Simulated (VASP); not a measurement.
# FePt (P4/mmm) in VASP: settings compared

The runs below take FePt through single point, with LDA, PBE.

Program: VASP 6.6.1. These are calculated values, not measurements. Logs are shortened: lines on timing, memory, paths and dates and some standing lists are left out, and cuts for length are marked.

## 1. The cell of the first run

The structure is tetragonal, space group P4/mmm (No. 123). Conventional cell: a = 2.729 Å, b = 2.729 Å, c = 3.767 Å, α = 90.00°, β = 90.00°, γ = 90.00°. Fe (site symmetry 4/mmm) has 8 Pt at 2.70 Å and 4 Fe at 2.73 Å within 3.6 Å. Within 3.6 Å of Pt (site symmetry 4/mmm) lie 8 Fe at 2.70 Å and 4 Pt at 2.73 Å.

## 2. Single point, LDA, collinear spin, ferromagnetic start

File INCAR:

```
  ALGO = Fast
  EDIFF = 1E-6
  ENCUT = 520
  ISIF = 2
  ISMEAR = 0
  ISPIN = 2
  LASPH = True
  LCHARG = False
  LMAXMIX = 4
  LORBIT = 11
  LREAL = False
  LWAVE = False
  MAGMOM = 3.28 0.42
  NBANDS = 20
  NELM = 150
  PREC = Accurate
  SIGMA = 0.1
```

File KPOINTS:

```
k-points
0
Gamma
  16 16 12
```

File POSCAR:

```
FePt
1.0
    2.7287941274      0.0000000000      0.0000000000
    0.0000000000      2.7287941274      0.0000000000
    0.0000000000      0.0000000000      3.7665064132
Fe Pt
1 1
Direct
    0.0000000000      0.0000000000      0.0000000000
    0.5000000000      0.5000000000      0.5000000000
```

Potentials or basis: VASP PAW LDA potentials, release 64 (Fe, Pt).

The run is started by

```bash
$ cat potpaw_LDA.64/Fe/POTCAR potpaw_LDA.64/Pt/POTCAR > POTCAR
$ mpirun -np 1 vasp_std > vasp.out
```

OUTCAR:

```text
EDIFF = 1E-6
   ENCUT = 520
   ISIF = 2
   ISMEAR = 0
   ISPIN = 2
   LASPH = True
   LORBIT = 11
   LREAL = False
   NELM = 150
   PREC = Accurate

 ion  position               nearest neighbor table
   1  0.000  0.000  0.000-   2 2.70   2 2.70   2 2.70   2 2.70   2 2.70   2 2.70   2 2.70   2 2.70

   2  0.500  0.500  0.500-   1 2.70   1 2.70   1 2.70   1 2.70   1 2.70   1 2.70   1 2.70   1 2.70

  LATTYP: Found a simple tetragonal cell.
 ALAT       =     2.7287941274
 C/A-ratio  =     1.3802823655

  Lattice vectors:

 A1 = (   2.7287941274,   0.0000000000,   0.0000000000)
 A2 = (   0.0000000000,   2.7287941274,   0.0000000000)
 A3 = (   0.0000000000,   0.0000000000,   3.7665064132)

Analysis of symmetry for initial positions (statically):
=====================================================================
 Subroutine PRICEL returns:
 Original cell was already a primitive cell.

 Routine SETGRP: Setting up the symmetry group for a
 simple tetragonal supercell.

 Subroutine GETGRP returns: Found 16 space group operations
 (whereof 16 operations were pure point group operations)
 out of a pool of 16 trial point group operations.

The static configuration has the point symmetry D_4h.

Analysis of symmetry for dynamics (positions and initial velocities):
=====================================================================
 Subroutine PRICEL returns:
 Original cell was already a primitive cell.

 Routine SETGRP: Setting up the symmetry group for a
 simple tetragonal supercell.

 Subroutine GETGRP returns: Found 16 space group operations
 (whereof 16 operations were pure point group operations)
 out of a pool of 16 trial point group operations.

The dynamic configuration has the point symmetry D_4h.

Analysis of structural, dynamic, and magnetic symmetry:
=====================================================================
 Subroutine PRICEL returns:
 Original cell was already a primitive cell.

 Routine SETGRP: Setting up the symmetry group for a
 simple tetragonal supercell.

 Subroutine GETGRP returns: Found 16 space group operations
 (whereof 16 operations were pure point group operations)
 out of a pool of 16 trial point group operations.

The overall configuration has the point symmetry D_4h.

 Subroutine INISYM returns: Found 16 space group operations
 (whereof 16 operations are pure point group operations),
 and found     1 'primitive' translations

----------------------------------------------------------------------------------------

                                     Primitive cell

  volume of cell :      28.0466

  direct lattice vectors                    reciprocal lattice vectors
     2.728794127  0.000000000  0.000000000     0.366462237  0.000000000  0.000000000
     0.000000000  2.728794127  0.000000000     0.000000000  0.366462237  0.000000000
     0.000000000  0.000000000  3.766506413     0.000000000  0.000000000  0.265498021

  length of vectors
     2.728794127  2.728794127  3.766506413     0.366462237  0.366462237  0.265498021

  position of ions in fractional coordinates (direct lattice)
     0.000000000  0.000000000  0.000000000
     0.500000000  0.500000000  0.500000000

  ion indices of the primitive-cell ions
   primitive index   ion index
                 1           1
                 2           2

----------------------------------------------------------------------------------------

 KPOINTS: k-points

Automatic generation of k-mesh.
 Grid dimensions read from file:
 generate k-points for:   16   16   12

 Generating k-lattice:

  Cartesian coordinates                     Fractional coordinates (reciprocal lattice)
     0.022903890  0.000000000  0.000000000     0.062500000  0.000000000  0.000000000
     0.000000000  0.022903890  0.000000000     0.000000000  0.062500000  0.000000000
     0.000000000  0.000000000  0.022124835     0.000000000  0.000000000  0.083333333

  Length of vectors
     0.022903890  0.022903890  0.022124835

  Shift w.r.t. Gamma in fractional coordinates (k-lattice)
     0.000000000  0.000000000  0.000000000

 Subroutine IBZKPT returns following result:
 ===========================================

 Found    315 irreducible k-points:

 Following reciprocal coordinates:
            Coordinates               Weight
  0.000000  0.000000  0.000000      1.000000
  0.062500  0.000000  0.000000      4.000000
  0.125000  0.000000  0.000000      4.000000
  0.187500  0.000000  0.000000      4.000000
  0.250000  0.000000  0.000000      4.000000
  0.312500  0.000000  0.000000      4.000000
[... 16 lines left out ...]
  0.437500  0.125000  0.000000      8.000000
  0.500000  0.125000  0.000000      4.000000
 [... further k-points ...]
   k-points           NKPTS =    315   k-points in BZ     NKDIM =    315   number of bands    NBANDS=     20
   number of dos      NEDOS =    301   number of ions     NIONS =      2
   total plane-waves  NPLWV =  11200
   dimension x,y,z NGX =    20 NGY =   20 NGZ =   28
   dimension x,y,z NGXF=    40 NGYF=   40 NGZF=   56
   ions per type =               1   1
   NGX,Y,Z   is equivalent  to a cutoff of  12.18, 12.18, 12.36 a.u.
   NGXF,Y,Z  is equivalent  to a cutoff of  24.37, 24.37, 24.72 a.u.
 SYSTEM =  unknown system
   PREC   = accura    normal or accurate (medium, high low for compatibility)
   ISTART =      0    job   : 0-new  1-cont  2-samecut
   ICHARG =      2    charge: 1-file 2-atom 10-const
   ISPIN  =      2    spin polarized calculation?
   LNONCOLLINEAR =      F non collinear calculations
   LSORBIT =      F    spin-orbit coupling
   LASPH  =      T    aspherical Exc in radial PAW
   ENCUT  =  520.0 eV  38.22 Ry    6.18 a.u.   5.07  5.07  7.00*2*pi/ulx,y,z
   NELM   =    150;   NELMIN=  2; NELMDL= -5     # of ELM steps
   EDIFF  = 0.1E-05   stopping-criterion for ELM
   LREAL  =      F    real-space projection
   EDIFFG = 0.1E-04   stopping-criterion for IOM
   NSW    =      0    number of steps for IOM
   IBRION =     -1    ionic relax: 0-MD 1-quasi-New 2-CG
   NFREE  =      0    steps in history (QN), initial steepest desc. (CG)
   ISIF   =      2    stress and relaxation
   ISYM   =      2    0-nonsym 1-usesym 2-fastsym
   POTIM  = 0.5000    time-step for ionic-motion
   TEBEG  =    0.0;   TEEND  =   0.0 temperature during run
   PSTRESS=    0.0 pullay stress
   NELECT =      18.0000    total number of electrons
   NUPDOWN=      -1.0000    fix difference up-down
   EMIN   =  10.00;   EMAX   =-10.00  energy-range for DOS
   EFERMI =   0.00;   METHOD = LEGACY
   ISMEAR =     0;   SIGMA  =   0.10  broadening in eV -4-tet -1-fermi 0-gaus
   EFERMI_NEDOS =   21; number of points for ismear=-14 and -15
   IALGO  =     68    algorithm
   IMIX   =      4    mixing-type and parameters
     AMIX     =   0.40;   BMIX     =  1.00
     AMIX_MAG =   1.60;   BMIX_MAG =  1.00
  volume/ion in A,a.u.               =      14.02        94.63
  Fermi-wavevector in a.u.,A,eV,Ry     =   1.412122  2.668524 27.131225  1.994089
  Thomas-Fermi vector in A             =   2.533903
   LORBIT       =     11    0 simple, 1 ext, 2 COOP (PROOUT), +10 PAW based schemes
   GGA     = CA    functional components
   LHFCALC =     F    Hartree Fock is set to
   AEXX    =    0.0000 exact exchange contribution
   IVDW    =     0    specifies the selected vdW correction
   LEPSILON=     F    determine dielectric tensor
   LRPA    =     F    only Hartree local field effects (RPA)
 spin polarized calculation
 RMM-DIIS sequential band-by-band and
 Gauss-broadening in eV      SIGMA  =   0.10
  energy-cutoff  :      520.00
  volume of cell :       28.05
 maximum number of plane-waves:       776
   NGX = 11   NGY = 11   NGZ = 15

 number of electron      17.9999990 magnetization       3.1786596

 Free energy of the ion-electron system (eV)
  ---------------------------------------------------
  ext. energy  EPLUGINS =         0.00000000
  ---------------------------------------------------
  free energy    TOTEN  =       -16.90938470 eV

  energy without entropy =      -16.90232598  energy(sigma->0) =      -16.90585534

 E-fermi :   8.2441     XC(G=0): -13.2159

 val. band max:        8.2429536810   @ k =   0.0000   0.0000   0.5000
 cond. band min:       8.2456423174   @ k =   0.4375   0.0000   0.0833
 fundamental gap:      0.0026886365
 Fermi energy:         8.2440728156

 spin component 1

 k-point     1 :       0.0000    0.0000    0.0000
  band No.  band energies     occupation
      1      -1.1998      1.00000
      2       2.0987      1.00000
      3       2.2121      1.00000
      4       5.0172      1.00000
      5       5.0172      1.00000
      6       5.5009      1.00000
[... 12 lines left out ...]
     19      29.6917      0.00000
     20      29.6956      0.00000
[... 507 lines left out ...]
 k-point    24 :       0.5000    0.1250    0.0000
  band No.  band energies     occupation
      1       2.6581      1.00000
      2       3.3863      1.00000
      3       3.6123      1.00000
      4       3.8623      1.00000
      5       4.5034      1.00000
      6       5.0452      1.00000
[... 12 lines left out ...]
     19      29.8401      0.00000
     20      31.2717      0.00000

 [... further k-points ...]

 spin component 2

 k-point     1 :       0.0000    0.0000    0.0000
  band No.  band energies     occupation
      1      -0.9747      1.00000
      2       2.5439      1.00000
      3       2.6103      1.00000
      4       5.9493      1.00000
      5       5.9493      1.00000
      6       7.4628      1.00000
[... 12 lines left out ...]
     19      29.8876      0.00000
     20      29.8946      0.00000
[... 507 lines left out ...]
 k-point    24 :       0.5000    0.1250    0.0000
  band No.  band energies     occupation
      1       2.8804      1.00000
      2       3.7090      1.00000
      3       4.1262      1.00000
      4       4.1893      1.00000
      5       5.6578      1.00000
      6       6.3275      1.00000
[... 12 lines left out ...]
     19      30.3956      0.00000
     20      31.7891      0.00000

 [... further k-points ...]

------------------------ aborting loop because EDIFF is reached ----------------------------------------

  FORCE on cell =-STRESS in cart. coord.  units (eV):
  Direction    XX          YY          ZZ          XY          YZ          ZX
  --------------------------------------------------------------------------------------
  -------------------------------------------------------------------------------------
  Total       -2.8592388     -2.8592388     -2.6808555      0.0000000      0.0000000     -0.0000000
  in kB     -163.3355653   -163.3355653   -153.1453222      0.0000000      0.0000000     -0.0000000
  external PRESSURE =    -159.9388176 kB  Pullay stress =       0.0000000 kB

 VOLUME and BASIS-vectors are now :
 -----------------------------------------------------------------------------
  energy-cutoff  :      520.00
  volume of cell :       28.05
      direct lattice vectors                 reciprocal lattice vectors
     2.728794127  0.000000000  0.000000000     0.366462237  0.000000000  0.000000000
     0.000000000  2.728794127  0.000000000     0.000000000  0.366462237  0.000000000
     0.000000000  0.000000000  3.766506413     0.000000000  0.000000000  0.265498021

 POSITION                                       TOTAL-FORCE (eV/Angst)
 -----------------------------------------------------------------------------------
      0.00000      0.00000      0.00000         0.000000      0.000000      0.000000
      1.36440      1.36440      1.88325         0.000000      0.000000      0.000000
 -----------------------------------------------------------------------------------
    total drift:                               -0.000000      0.000000      0.000000

  FREE ENERGIE OF THE ION-ELECTRON SYSTEM (eV)
  ---------------------------------------------------
  free  energy   TOTEN  =       -16.9093846984 eV

  energy  without entropy=      -16.9023259841  energy(sigma->0) =      -16.90585534

 total charge

# of ion       s       p       d       tot
------------------------------------------
    1        0.404   0.435   6.145   6.984
    2        0.705   0.638   8.041   9.384
--------------------------------------------------
tot          1.109   1.073  14.186  16.368

 magnetization (x)

# of ion       s       p       d       tot
------------------------------------------
    1        0.001  -0.002   2.805   2.804
    2       -0.022  -0.053   0.404   0.329
--------------------------------------------------
tot         -0.021  -0.055   3.209   3.133
```

It took 4.2 min on 1 thread of Intel Xeon Platinum 8259CL at 2.50GHz (Skylake/Cascade Lake), shared host; peak memory 0.36 GiB.

Results:

```
Free energy                                           : -16.9094 eV
Pressure                                              : -16.0 GPa
Net moment                                            : 3.18 μB per cell
Site moments                                          : Fe +2.80; Pt +0.33 μB
Valence electrons inside the program's atomic spheres : Fe 6.98; Pt 9.38
```

Levels at points of the mesh, in eV from the Fermi level:
Spin up:
```tsv
k point	band 7	band 8	band 9	band 10	band 11	band 12	band 13	band 14	band 15	band 16
(0.00, 0.00, 0.00)	-1.82	-1.69	-0.41	-0.25	-0.25	2.14	9.48	11.69	11.69	17.13
(0.50, 0.00, 0.00)	-2.58	-2.20	-1.87	-1.54	0.36	2.08	10.31	10.38	12.23	13.07
(0.50, 0.50, 0.00)	-0.36	-0.33	-0.33	0.61	1.69	1.69	7.62	10.00	10.76	12.19
(0.00, 0.00, 0.50)	-2.06	-2.06	-2.04	-2.04	-1.52	-0.75	15.54	15.70	16.09	16.09
(0.50, 0.00, 0.50)	-0.96	-0.69	-0.52	-0.43	-0.38	-0.29	4.69	6.72	16.16	16.51
(0.50, 0.50, 0.50)	-1.99	-1.70	-0.81	0.62	6.83	6.83	7.71	8.38	8.42	8.42
```
Spin down:
| k point | band 6 | band 7 | band 8 | band 9 | band 10 | band 11 |
| --- | --- | --- | --- | --- | --- | --- |
| (0.00, 0.00, 0.00) | -0.78 | -0.72 | 0.41 | 1.48 | 1.60 | 1.60 |
| (0.50, 0.00, 0.00) | -1.32 | -1.18 | -0.92 | 0.36 | 0.66 | 2.35 |
| (0.50, 0.50, 0.00) | 1.11 | 1.47 | 1.66 | 1.66 | 1.74 | 1.96 |
| (0.00, 0.00, 0.50) | -1.83 | -1.33 | -0.53 | 0.00 | 0.42 | 0.42 |
| (0.50, 0.00, 0.50) | -0.50 | -0.24 | -0.24 | 0.87 | 1.41 | 1.44 |
| (0.50, 0.50, 0.50) | -1.32 | -1.32 | 0.60 | 0.90 | 1.74 | 7.56 |

Caveat: the cell stands under tension; spin-orbit coupling is left out, which moves the levels of the heavy elements.

## 3. Single point, PBE, collinear spin, ferromagnetic start (14.86 Å³/atom)

This run uses another cell than the first one, of 14.86 Å³/atom.

File INCAR:

```
  PREC = Accurate
  ENCUT = 520
  EDIFF = 1E-7
  ISMEAR = 0
  SIGMA = 0.1
  LREAL = F
  LASPH = T
  NELM = 150
  ALGO = Fast
  ISIF = 2
  LWAVE = F
  LCHARG = F
  ISPIN = 2
  MAGMOM = 3.28 0.42
  LORBIT = 11
  LMAXMIX = 4
  GGA = PE
  NBANDS = 20
```

File KPOINTS:

```
Automatic mesh
0
Gamma
  16 16 12
```

File POSCAR:

```
FePt
1.0
    2.7823134969      0.0000000000      0.0000000000
    0.0000000000      2.7823134969      0.0000000000
    0.0000000000      0.0000000000      3.8403781801
Fe Pt
1 1
Direct
    0.0000000000      0.0000000000      0.0000000000
    0.5000000000      0.5000000000      0.5000000000
```

Potentials or basis: VASP PAW PBE potentials, release 64 (Fe, Pt).

The run is started by

```bash
$ cat potpaw_PBE.64/Fe/POTCAR potpaw_PBE.64/Pt/POTCAR > POTCAR
$ mpirun -np 1 vasp_std > vasp.out
```

Run time: 2.4 min. Hardware: 1 thread of Intel Xeon 6975P-C (Granite Rapids), shared host; peak memory 0.4 GiB.

The run converged. Its results:

```
Free energy                                           : -14.7502 eV
Pressure                                              : -10.4 GPa
Net moment                                            : 3.39 μB per cell
Site moments                                          : Fe +3.05; Pt +0.33 μB
Valence electrons inside the program's atomic spheres : Fe 6.84; Pt 9.28
```

Levels at points of the mesh, in eV from the Fermi level:
Spin up:
```csv
k point,band 7,band 8,band 9,band 10,band 11,band 12,band 13,band 14,band 15,band 16
"(0.00, 0.00, 0.00)",-2.17,-2.03,-0.57,-0.56,-0.56,2.10,8.71,11.32,11.32,17.03
"(0.50, 0.00, 0.00)",-2.57,-2.42,-2.24,-1.50,-0.06,1.81,9.86,9.88,11.54,12.31
"(0.50, 0.50, 0.00)",-0.70,-0.70,-0.67,0.45,1.67,1.67,6.98,9.18,10.45,11.85
"(0.00, 0.00, 0.50)",-2.39,-2.39,-1.99,-1.96,-1.96,-0.78,15.18,15.28,15.58,15.58
"(0.50, 0.00, 0.50)",-1.39,-1.00,-0.66,-0.53,-0.45,-0.33,4.18,6.07,16.05,16.35
"(0.50, 0.50, 0.50)",-2.43,-1.66,-1.26,0.46,6.48,6.48,7.19,7.78,7.94,7.94
```
Spin down:
```tsv
k point	band 5	band 6	band 7	band 8	band 9	band 10	band 11	band 12
(0.00, 0.00, 0.00)	-2.11	-0.68	-0.68	0.57	1.56	1.56	1.62	2.28
(0.50, 0.00, 0.00)	-2.21	-1.25	-0.98	-0.67	0.62	0.75	2.13	2.41
(0.50, 0.50, 0.00)	0.82	1.15	1.57	1.60	1.60	1.64	1.80	1.80
(0.00, 0.00, 0.50)	-1.72	-1.72	-1.19	-0.53	0.26	0.52	0.52	1.43
(0.50, 0.00, 0.50)	-1.97	-0.36	-0.33	-0.24	0.84	1.40	1.51	1.53
(0.50, 0.50, 0.50)	-1.41	-1.13	-1.13	0.82	0.83	1.64	7.17	7.17
```

Caveat: the cell stands under tension; spin-orbit coupling is left out, which moves the levels of the heavy elements.

(Part 1 of 2 ends here.)
